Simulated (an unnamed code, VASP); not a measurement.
**BN: VASP beside the unnamed code**

```
B N
1.0
     2.55394    0.00000    0.00000
    -1.27697    2.21178    0.00000
     0.00000    0.00000    4.22685
B N
2 2
Direct
  0.54920 0.33333 0.14167
  0.33333 0.66667 0.49972
  0.66667 0.33333 0.62528
  0.33333 0.66667 0.12528
```

Alike in both runs: task single point; functional r2SCAN; k mesh 12 × 12 × 6; occupations gaussian, width 0.05 eV; no spin polarisation.

|  | VASP | unnamed code |
| --- | --- | --- |
| version | VASP 6.6.1 | unnamed code |
| potentials or method | VASP PAW PBE potentials, release 64 (B, N) | scalar-relativistic, plane waves, PAW |
| plane-wave cutoff (eV) | 660 | 500 |
| valence electrons in the cell | 16 | 16 |

The unnamed code gave:

```
gap on the k mesh at the Fermi level (eV) : 2.51
least direct gap on the mesh (eV)         : 4.19
rms of the force components (eV/Å)        : 5.972
```

**Question.** What did VASP give for the same quantities?

**Answer.** gap on the k mesh at the Fermi level (eV): 2.55; least direct gap on the mesh (eV): 4.24; rms of the force components (eV/Å): 5.965.

VASP's potentials were made for PBE, not for r2SCAN. Atom by atom the forces differ by 0.038 eV/Å (rms over components).

Run times:

- unnamed code: 23 s of wall time on 1 thread of an Intel Xeon at 2.7 GHz, started by `dft run input.yaml --threads 1 --pin off --max-ram 2560MiB --backend cpu --events-out ev --progress --plain --runs-dir out`.

Each time is that of a single run on a host shared with other jobs, which can slow it. A run may also have computed things that aren't shown. The unnamed code was a development build. These times show the scale of the cost.
